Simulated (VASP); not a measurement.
A run of VASP 6.6.1 is set up as follows.

File INCAR:

```
  PREC = Accurate
  ENCUT = 500
  EDIFF = 1E-6
  ISMEAR = 1
  SIGMA = 0.1
  LREAL = F
  LASPH = T
  NELM = 200
  ALGO = Normal
  ISIF = 2
  LWAVE = F
  LCHARG = T
  LELF = T
  LVHAR = T
  NBANDS = 36
  GGA_COMPAT = F
  LMAXMIX = 6
```

File KPOINTS:

```
regular mesh
0
Gamma
  5 5 5
```

Contents of POSCAR:

```
LaBi3
1.0
    0.0000000000      3.9064568202      3.9064568202
    3.9064568202      0.0000000000      3.9064568202
    3.9064568202      3.9064568202      0.0000000000
La Bi
1 3
Direct
    0.0000000000      0.0000000000      0.0000000000
    0.5000000000      0.5000000000      0.5000000000
    0.2500000000      0.2500000000      0.2500000000
    0.7500000000      0.7500000000      0.7500000000
```

Potentials or basis: VASP PAW LDA potentials, release 64 (La, Bi_d).

Command:

```sh
$ cat potpaw_LDA.64/La/POTCAR potpaw_LDA.64/Bi_d/POTCAR > POTCAR
$ mpirun -np 1 vasp_std > vasp.out
```

Predict the band gap on the k mesh.

zero (bands 28 and 29 overlap by 0.37 eV).

Estimate the pressure.

1.3 GPa.

Caveat: spin-orbit coupling is left out, which moves the levels of the heavy elements.

Cost: the LDA single point behind this (4 atoms in its input) needed 1.7 min (wall time) on one MPI rank of Intel Xeon 8481C. The host was shared with other jobs, which can slow a run.
